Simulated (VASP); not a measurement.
Input of a VASP 6.6.1 run:

INCAR

```
PREC = Accurate
ENCUT = 500
EDIFF = 1E-6
ISMEAR = -1
SIGMA = 0.02
LREAL = F
LASPH = T
NELM = 120
ALGO = Normal
ISIF = 2
LWAVE = F
LCHARG = F
GGA = PE
NBANDS = 16
GGA_COMPAT = F
```

Contents of KPOINTS:

```
Automatic mesh
0
Gamma
  8 8 8
```

Contents of POSCAR:

```
BiB
1.0
    0.0000000000      2.7808323243      2.7808323243
    2.7808323243      0.0000000000      2.7808323243
    2.7808323243      2.7808323243      0.0000000000
B Bi
1 1
Direct
    0.0000000000      0.0000000000      0.0000000000
    0.2500000000      0.2500000000      0.2500000000
```

Potentials or basis: VASP PAW PBE potentials, release 64 (B, Bi_d).

Run with:

```sh
$ cat potpaw_PBE.64/B/POTCAR potpaw_PBE.64/Bi_d/POTCAR > POTCAR
$ mpirun -np 1 vasp_std > vasp.out
```

(1) Estimate the pressure.

(2) Predict the band gap on the k mesh.

## Answers

(1) -1.5 GPa.

(2) zero (filled and empty bands touch).

Caveat: the cell differs from its parent crystal (strain +1.3%); the structure was generated, so it needn't be the stable form of BiB; spin-orbit coupling is left out, which moves the levels of the heavy elements.

Run time: the PBE single point behind this (2 atoms in its input) took 16 s of wall time on one MPI rank of Intel Xeon (Emerald Rapids). The host was shared with other jobs, which can slow a run.
